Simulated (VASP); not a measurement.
# Si (Fd-3m) in VASP: further runs

Runs on Si. Level: LDA. Tasks: relaxation of the atoms, single point.

All numbers are computed with VASP 6.6.1; they aren't measurements. Logs are shortened: lines on timing, memory, paths and dates and some standing lists are left out, and cuts for length are marked.

## (1) The cell of the first run

The structure is cubic, space group Fd-3m (No. 227). The conventional cell has a = 5.348 Å, b = 5.348 Å, c = 5.348 Å, α = 90.00°, β = 90.00°, γ = 90.00°. Si (site symmetry -43m) has 4 Si at 2.32 Å within 3.1 Å.

## (2) Relaxation of the atoms, LDA (strained cell)

INCAR

```
SYSTEM = Si
PREC = Accurate ; ENCUT = 450
EDIFF = 1E-7 ; ISMEAR = 0
SIGMA = 0.02 ; LREAL = .FALSE.
LASPH = .TRUE. ; NELM = 120
ALGO = Normal ; ISIF = 2
LWAVE = .FALSE. ; LCHARG = .FALSE.
GGA = CA ; IBRION = 2
NSW = 60 ; EDIFFG = -0.002
GGA_COMPAT = .FALSE. ; NELMIN = 4
```

KPOINTS

```
regular mesh
0
G
  10 10 10
  0 0 0
```

POSCAR

```
Si
1.0
    0.0000000000      2.6740330731      2.6740330731
    2.6740330731      0.0000000000      2.6740330731
    2.6740330731      2.6740330731      0.0000000000
Si
2
Direct
    0.0000000000      0.0000000000      0.0000000000
    0.2500000000      0.2500000000      0.2500000000
```

Potentials or basis: VASP PAW LDA potentials, release 64 (Si).

Command:

```bash
cat potpaw_LDA.64/Si/POTCAR > POTCAR
mpirun -np 1 vasp_std > vasp.out
```

OUTCAR:

```text
SYSTEM = Si
   PREC = Accurate
   ENCUT = 450
   EDIFF = 1E-7
   ISMEAR = 0
   LREAL = .FALSE.
   LASPH = .TRUE.
   NELM = 120
   ISIF = 2
   GGA = CA
   IBRION = 2
   NSW = 60
   EDIFFG = -0.002
   NELMIN = 4

 ion  position               nearest neighbor table
   1  0.000  0.000  0.000-   2 2.32   2 2.32   2 2.32   2 2.32
   2  0.250  0.250  0.250-   1 2.32   1 2.32   1 2.32   1 2.32

  LATTYP: Found a face centered cubic cell.
 ALAT       =     5.3480661462

  Lattice vectors:

 A1 = (   0.0000000000,   2.6740330731,   2.6740330731)
 A2 = (   2.6740330731,   0.0000000000,   2.6740330731)
 A3 = (   2.6740330731,   2.6740330731,   0.0000000000)

Analysis of symmetry for initial positions (statically):
=====================================================================
 Subroutine PRICEL returns:
 Original cell was already a primitive cell.

 Routine SETGRP: Setting up the symmetry group for a
 face centered cubic supercell.

 Subroutine GETGRP returns: Found 48 space group operations
 (whereof 24 operations were pure point group operations)
 out of a pool of 48 trial point group operations.

The static configuration has the point symmetry T_d .
 The point group associated with its full space group is O_h .

Analysis of symmetry for dynamics (positions and initial velocities):
=====================================================================
 Subroutine PRICEL returns:
 Original cell was already a primitive cell.

 Routine SETGRP: Setting up the symmetry group for a
 face centered cubic supercell.

 Subroutine GETGRP returns: Found 48 space group operations
 (whereof 24 operations were pure point group operations)
 out of a pool of 48 trial point group operations.

The dynamic configuration has the point symmetry T_d .
 The point group associated with its full space group is O_h .

 Subroutine INISYM returns: Found 48 space group operations
 (whereof 24 operations are pure point group operations),
 and found     1 'primitive' translations

----------------------------------------------------------------------------------------

                                     Primitive cell

  volume of cell :      38.2411

  direct lattice vectors                    reciprocal lattice vectors
     0.000000000  2.674033073  2.674033073    -0.186983476  0.186983476  0.186983476
     2.674033073  0.000000000  2.674033073     0.186983476 -0.186983476  0.186983476
     2.674033073  2.674033073  0.000000000     0.186983476  0.186983476 -0.186983476

  length of vectors
     3.781653838  3.781653838  3.781653838     0.323864881  0.323864881  0.323864881

  position of ions in fractional coordinates (direct lattice)
     0.000000000  0.000000000  0.000000000
     0.250000000  0.250000000  0.250000000

  ion indices of the primitive-cell ions
   primitive index   ion index
                 1           1
                 2           2

----------------------------------------------------------------------------------------

 KPOINTS: regular mesh

Automatic generation of k-mesh.
 Grid dimensions read from file:
 generate k-points for:   10   10   10

 Generating k-lattice:

  Cartesian coordinates                     Fractional coordinates (reciprocal lattice)
    -0.018698348  0.018698348  0.018698348     0.100000000  0.000000000  0.000000000
     0.018698348 -0.018698348  0.018698348     0.000000000  0.100000000  0.000000000
     0.018698348  0.018698348 -0.018698348     0.000000000  0.000000000  0.100000000

  Length of vectors
     0.032386488  0.032386488  0.032386488

  Shift w.r.t. Gamma in fractional coordinates (k-lattice)
     0.000000000  0.000000000  0.000000000

 Subroutine IBZKPT returns following result:
 ===========================================

 Found     47 irreducible k-points:

 Following reciprocal coordinates:
            Coordinates               Weight
  0.000000  0.000000  0.000000      1.000000
  0.100000  0.000000  0.000000      8.000000
  0.200000  0.000000  0.000000      8.000000
  0.300000  0.000000  0.000000      8.000000
  0.400000  0.000000  0.000000      8.000000
  0.500000  0.000000  0.000000      4.000000
[... 16 lines left out ...]
  0.300000  0.300000  0.000000      6.000000
  0.400000  0.300000  0.000000     24.000000
 [... further k-points ...]
   k-points           NKPTS =     47   k-points in BZ     NKDIM =     47   number of bands    NBANDS=      8
   number of dos      NEDOS =    301   number of ions     NIONS =      2
   total plane-waves  NPLWV =  21952
   dimension x,y,z NGX =    28 NGY =   28 NGZ =   28
   dimension x,y,z NGXF=    56 NGYF=   56 NGZF=   56
   ions per type =               2
   NGX,Y,Z   is equivalent  to a cutoff of  12.31, 12.31, 12.31 a.u.
   NGXF,Y,Z  is equivalent  to a cutoff of  24.62, 24.62, 24.62 a.u.
 SYSTEM =  Si
   PREC   = accura    normal or accurate (medium, high low for compatibility)
   ISTART =      0    job   : 0-new  1-cont  2-samecut
   ICHARG =      2    charge: 1-file 2-atom 10-const
   ISPIN  =      1    spin polarized calculation?
   LNONCOLLINEAR =      F non collinear calculations
   LSORBIT =      F    spin-orbit coupling
   LASPH  =      T    aspherical Exc in radial PAW
   ENCUT  =  450.0 eV  33.07 Ry    5.75 a.u.   6.54  6.54  6.54*2*pi/ulx,y,z
   NELM   =    120;   NELMIN=  4; NELMDL= -5     # of ELM steps
   EDIFF  = 0.1E-06   stopping-criterion for ELM
   LREAL  =      F    real-space projection
   EDIFFG = -.2E-02   stopping-criterion for IOM
   NSW    =     60    number of steps for IOM
   IBRION =      2    ionic relax: 0-MD 1-quasi-New 2-CG
   NFREE  =      1    steps in history (QN), initial steepest desc. (CG)
   ISIF   =      2    stress and relaxation
   ISYM   =      2    0-nonsym 1-usesym 2-fastsym
   POTIM  = 0.5000    time-step for ionic-motion
   TEBEG  =    0.0;   TEEND  =   0.0 temperature during run
   PSTRESS=    0.0 pullay stress
   NELECT =       8.0000    total number of electrons
   NUPDOWN=      -1.0000    fix difference up-down
   EMIN   =  10.00;   EMAX   =-10.00  energy-range for DOS
   EFERMI =   0.00;   METHOD = LEGACY
   ISMEAR =     0;   SIGMA  =   0.02  broadening in eV -4-tet -1-fermi 0-gaus
   EFERMI_NEDOS =   21; number of points for ismear=-14 and -15
   IALGO  =     38    algorithm
   IMIX   =      4    mixing-type and parameters
     AMIX     =   0.40;   BMIX     =  1.00
     AMIX_MAG =   1.60;   BMIX_MAG =  1.00
  volume/ion in A,a.u.               =      19.12       129.03
  Fermi-wavevector in a.u.,A,eV,Ry     =   0.971840  1.836511 12.850332  0.944473
  Thomas-Fermi vector in A             =   2.102090
   LORBIT       =      0    0 simple, 1 ext, 2 COOP (PROOUT), +10 PAW based schemes
   GGA     = CA    functional components
   LHFCALC =     F    Hartree Fock is set to
   AEXX    =    0.0000 exact exchange contribution
   IVDW    =     0    specifies the selected vdW correction
   LEPSILON=     F    determine dielectric tensor
   LRPA    =     F    only Hartree local field effects (RPA)
 conjugate gradient relaxation of ions
 non-spin polarized calculation
 Gauss-broadening in eV      SIGMA  =   0.02
  energy-cutoff  :      450.00
  volume of cell :       38.24
 maximum number of plane-waves:       869
 NGX is ok and might be reduce to    28

 number of electron       8.0000000 magnetization

 Free energy of the ion-electron system (eV)
  ---------------------------------------------------
  ext. energy  EPLUGINS =         0.00000000
  ---------------------------------------------------
  free energy    TOTEN  =       -11.90752387 eV

  energy without entropy =      -11.90752387  energy(sigma->0) =      -11.90752387

 E-fermi :   6.3803     XC(G=0):  -9.7796

 val. band max:        6.2490292429   @ k =   0.0000   0.0000   0.0000
 cond. band min:       6.6497986765   @ k =   0.4000   0.4000   0.0000
 fundamental gap:      0.4007694336
 Fermi energy:         6.3802934745

 k-point     1 :       0.0000    0.0000    0.0000
  band No.  band energies     occupation
      1      -6.0283      2.00000
      2       6.2490      2.00000
      3       6.2490      2.00000
      4       6.2490      2.00000
      5       8.7917      0.00000
      6       8.7917      0.00000
      7       8.7917      0.00000
      8       9.9928      0.00000

 k-point     2 :       0.1000    0.0000    0.0000
  band No.  band energies     occupation
      1      -5.8921      2.00000
      2       5.0845      2.00000
      3       6.0404      2.00000
      4       6.0404      2.00000
      5       8.8586      0.00000
      6       9.0979      0.00000
      7       9.0979      0.00000
      8      10.8485      0.00000

 k-point     3 :       0.2000    0.0000    0.0000
  band No.  band energies     occupation
      1      -5.4896      2.00000
      2       3.1680      2.00000
      3       5.6455      2.00000
      4       5.6455      2.00000
      5       8.5278      0.00000
      6       9.6162      0.00000
      7       9.6162      0.00000
      8      12.5626      0.00000

 k-point     4 :       0.3000    0.0000    0.0000
  band No.  band energies     occupation
      1      -4.8464      2.00000
      2       1.3191      2.00000
      3       5.3023      2.00000
      4       5.3023      2.00000
      5       8.1667      0.00000
      6       9.7576      0.00000
      7       9.7576      0.00000
      8      13.8551      0.00000

 k-point     5 :       0.4000    0.0000    0.0000
  band No.  band energies     occupation
      1      -4.0582      2.00000
      2      -0.2209      2.00000
      3       5.0864      2.00000
      4       5.0864      2.00000
      5       7.9269      0.00000
      6       9.6068      0.00000
      7       9.6068      0.00000
      8      13.9643      0.00000

 k-point     6 :       0.5000    0.0000    0.0000
  band No.  band energies     occupation
      1      -3.5712      2.00000
      2      -0.9622      2.00000
      3       5.0139      2.00000
      4       5.0139      2.00000
      5       7.8447      0.00000
      6       9.5192      0.00000
      7       9.5192      0.00000
      8      13.8295      0.00000

 k-point     7 :       0.1000    0.1000    0.0000
  band No.  band energies     occupation
      1      -5.8464      2.00000
      2       5.3370      2.00000
      3       5.6379      2.00000
      4       5.6379      2.00000
      5       8.3803      0.00000
      6       9.6220      0.00000
      7       9.6220      0.00000
      8      10.7650      0.00000
[... 133 lines left out ...]
 k-point    20 :      -0.4000    0.2000    0.0000
  band No.  band energies     occupation
      1      -3.1713      2.00000
      2      -0.6398      2.00000
      3       2.6636      2.00000
      4       4.4661      2.00000
      5       8.2132      0.00000
      6      10.8972      0.00000
      7      11.0483      0.00000
      8      13.8955      0.00000

 k-point    21 :      -0.3000    0.2000    0.0000
  band No.  band energies     occupation
      1      -3.8684      2.00000
      2       0.4089      2.00000
      3       2.6269      2.00000
      4       4.8835      2.00000
      5       8.6557      0.00000
      6      10.7921      0.00000
      7      10.8845      0.00000
      8      13.0678      0.00000

 k-point    22 :      -0.2000    0.2000    0.0000
  band No.  band energies     occupation
      1      -4.6220      2.00000
      2       1.7058      2.00000
      3       3.0830      2.00000
      4       5.3776      2.00000
      5       9.1588      0.00000
      6      10.2630      0.00000
      7      10.5685      0.00000
      8      12.0719      0.00000

 k-point    23 :       0.3000    0.3000    0.0000
  band No.  band energies     occupation
      1      -4.4164      2.00000
      2       1.8094      2.00000
      3       3.9184      2.00000
      4       3.9184      2.00000
      5       6.9613      0.00000
      6       8.5095      0.00000
      7      13.0175      0.00000
      8      13.0175      0.00000

 k-point    24 :       0.4000    0.3000    0.0000
  band No.  band energies     occupation
      1      -3.7772      2.00000
      2       0.7687      2.00000
      3       3.2474      2.00000
      4       3.7073      2.00000
      5       7.1492      0.00000
      6       8.3490      0.00000
      7      13.3474      0.00000
      8      13.4229      0.00000

 [... further k-points ...]

------------------------ aborting loop because EDIFF is reached ----------------------------------------

  FORCE on cell =-STRESS in cart. coord.  units (eV):
  Direction    XX          YY          ZZ          XY          YZ          ZX
  --------------------------------------------------------------------------------------
  -------------------------------------------------------------------------------------
  Total        0.7530849      0.7530849      0.7530849     -0.0000000     -0.0000000     -0.0000000
  in kB       31.5518055     31.5518055     31.5518055     -0.0000000     -0.0000000     -0.0000000
  external PRESSURE =      31.5518055 kB  Pullay stress =       0.0000000 kB

 VOLUME and BASIS-vectors are now :
 -----------------------------------------------------------------------------
  energy-cutoff  :      450.00
  volume of cell :       38.24
      direct lattice vectors                 reciprocal lattice vectors
     0.000000000  2.674033073  2.674033073    -0.186983476  0.186983476  0.186983476
     2.674033073  0.000000000  2.674033073     0.186983476 -0.186983476  0.186983476
     2.674033073  2.674033073  0.000000000     0.186983476  0.186983476 -0.186983476

 POSITION                                       TOTAL-FORCE (eV/Angst)
 -----------------------------------------------------------------------------------
      0.00000      0.00000      0.00000         0.000000      0.000000      0.000000
      1.33702      1.33702      1.33702        -0.000000     -0.000000     -0.000000
 -----------------------------------------------------------------------------------
    total drift:                                0.000000      0.000000     -0.000000

  FREE ENERGIE OF THE ION-ELECTRON SYSTEM (eV)
  ---------------------------------------------------
  free  energy   TOTEN  =       -11.9075238661 eV

  energy  without entropy=      -11.9075238661  energy(sigma->0) =      -11.90752387

 reached required accuracy - stopping structural energy minimisation
```

Wall time 13 s (1 thread of Intel Xeon 8481C, shared host); peak memory 0.13 GiB.

What came out:

```yaml
Free_energy: -11.9075 eV
Pressure_after_relaxing: 3.2 GPa
Band_gap_on_the_k_mesh: 0.40 eV (least direct gap 2.54 eV)
```

Final structure:
```cif
data_structure
_symmetry_space_group_name_H-M 'P 1'
_symmetry_Int_Tables_number 1
_cell_length_a 3.7817
_cell_length_b 3.7817
_cell_length_c 3.7817
_cell_angle_alpha 60.000
_cell_angle_beta 60.000
_cell_angle_gamma 60.000
_cell_volume 38.24
loop_
_atom_site_label
_atom_site_type_symbol
_atom_site_fract_x
_atom_site_fract_y
_atom_site_fract_z
_atom_site_occupancy
Si1 Si 0.00000 0.00000 0.00000 1
Si2 Si 0.25000 0.25000 0.25000 1
```

Caveat: the cell differs from its parent crystal (strained cell); the relaxation stopped at its first step, so nothing moved. A k mesh can miss the band edges.

## (3) Single point, LDA (strained cell)

INCAR

```
  PREC = Accurate
  ENCUT = 500
  EDIFF = 1E-6
  ISMEAR = 0
  SIGMA = 0.02
  LREAL = False
  LASPH = True
  NELM = 120
  ALGO = Normal
  ISIF = 2
  LWAVE = False
  LCHARG = True
  GGA = CA
  LELF = True
  LVHAR = True
  NBANDS = 11
  GGA_COMPAT = False
```

KPOINTS

```
Automatic mesh
0
Gamma
  10 10 10
```

POSCAR is that of step 2.

Potentials or basis: VASP PAW LDA potentials, release 64 (Si).

Command:

```bash
cat potpaw_LDA.64/Si/POTCAR > POTCAR
mpirun -np 1 vasp_std > vasp.out
```

OUTCAR:

```text
PREC = Accurate
   ENCUT = 500
   EDIFF = 1E-6
   ISMEAR = 0
   LREAL = False
   LASPH = True
   NELM = 120
   ISIF = 2
   GGA = CA

 ion  position               nearest neighbor table
   1  0.000  0.000  0.000-   2 2.32   2 2.32   2 2.32   2 2.32
   2  0.250  0.250  0.250-   1 2.32   1 2.32   1 2.32   1 2.32

  LATTYP: Found a face centered cubic cell.
 ALAT       =     5.3480661462

  Lattice vectors:

 A1 = (   0.0000000000,   2.6740330731,   2.6740330731)
 A2 = (   2.6740330731,   0.0000000000,   2.6740330731)
 A3 = (   2.6740330731,   2.6740330731,   0.0000000000)

Analysis of symmetry for initial positions (statically):
=====================================================================
 Subroutine PRICEL returns:
 Original cell was already a primitive cell.

 Routine SETGRP: Setting up the symmetry group for a
 face centered cubic supercell.

 Subroutine GETGRP returns: Found 48 space group operations
 (whereof 24 operations were pure point group operations)
 out of a pool of 48 trial point group operations.

The static configuration has the point symmetry T_d .
[... 172 lines left out ...]
      1      -6.0284      2.00000
      2       6.2490      2.00000
      3       6.2490      2.00000
      4       6.2490      2.00000
      5       8.7917      0.00000
      6       8.7917      0.00000
      7       8.7917      0.00000
      8       9.9928      0.00000
      9      13.9995      0.00000
     10      13.9995      0.00000
     11      14.1252      0.00000
[... 309 lines left out ...]
 k-point    24 :       0.4000    0.3000    0.0000
  band No.  band energies     occupation
      1      -3.7772      2.00000
      2       0.7687      2.00000
      3       3.2474      2.00000
      4       3.7073      2.00000
      5       7.1491      0.00000
      6       8.3489      0.00000
      7      13.3472      0.00000
      8      13.4227      0.00000
      9      16.8442      0.00000
     10      17.3923      0.00000
     11      18.5558      0.00000

 [... further k-points ...]

------------------------ aborting loop because EDIFF is reached ----------------------------------------

  FORCE on cell =-STRESS in cart. coord.  units (eV):
  Direction    XX          YY          ZZ          XY          YZ          ZX
  --------------------------------------------------------------------------------------
  -------------------------------------------------------------------------------------
  Total        0.7527633      0.7527633      0.7527633     -0.0000000      0.0000000      0.0000000
  in kB       31.5383326     31.5383326     31.5383326     -0.0000000      0.0000000      0.0000000
  external PRESSURE =      31.5383326 kB  Pullay stress =       0.0000000 kB

 VOLUME and BASIS-vectors are now :
 -----------------------------------------------------------------------------
  energy-cutoff  :      500.00
  volume of cell :       38.24
      direct lattice vectors                 reciprocal lattice vectors
     0.000000000  2.674033073  2.674033073    -0.186983476  0.186983476  0.186983476
     2.674033073  0.000000000  2.674033073     0.186983476 -0.186983476  0.186983476
     2.674033073  2.674033073  0.000000000     0.186983476  0.186983476 -0.186983476

 POSITION                                       TOTAL-FORCE (eV/Angst)
 -----------------------------------------------------------------------------------
      0.00000      0.00000      0.00000         0.000000      0.000000      0.000000
      1.33702      1.33702      1.33702        -0.000000     -0.000000     -0.000000
 -----------------------------------------------------------------------------------
    total drift:                                0.000000      0.000000     -0.000000

  FREE ENERGIE OF THE ION-ELECTRON SYSTEM (eV)
  ---------------------------------------------------
  free  energy   TOTEN  =       -11.9075609889 eV

  energy  without entropy=      -11.9075609889  energy(sigma->0) =      -11.90756099
```

stdout:

```text
POSCAR found type information on POSCAR Si
 POSCAR found :  1 types and       2 ions
 scaLAPACK will be used
 LDA part: xc-table for (Slater(with rela. corr.)+CA(PZ))
 , standard interpolation
 POSCAR, INCAR and KPOINTS ok, starting setup
 FFT: planning ... GRIDC
 FFT: planning ... GRID_SOFT
 FFT: planning ... GRID
 WAVECAR not read
 entering main loop
```

Wall time 13 s (1 thread of Intel Xeon 8481C, shared host); peak memory 0.14 GiB.

Results:

* Free energy: -11.9076 eV
* Pressure: 3.2 GPa
* Band gap on the k mesh: 0.40 eV (least direct gap 2.54 eV)

Caveat: the cell differs from its parent crystal (strained cell); the cell stands under pressure.
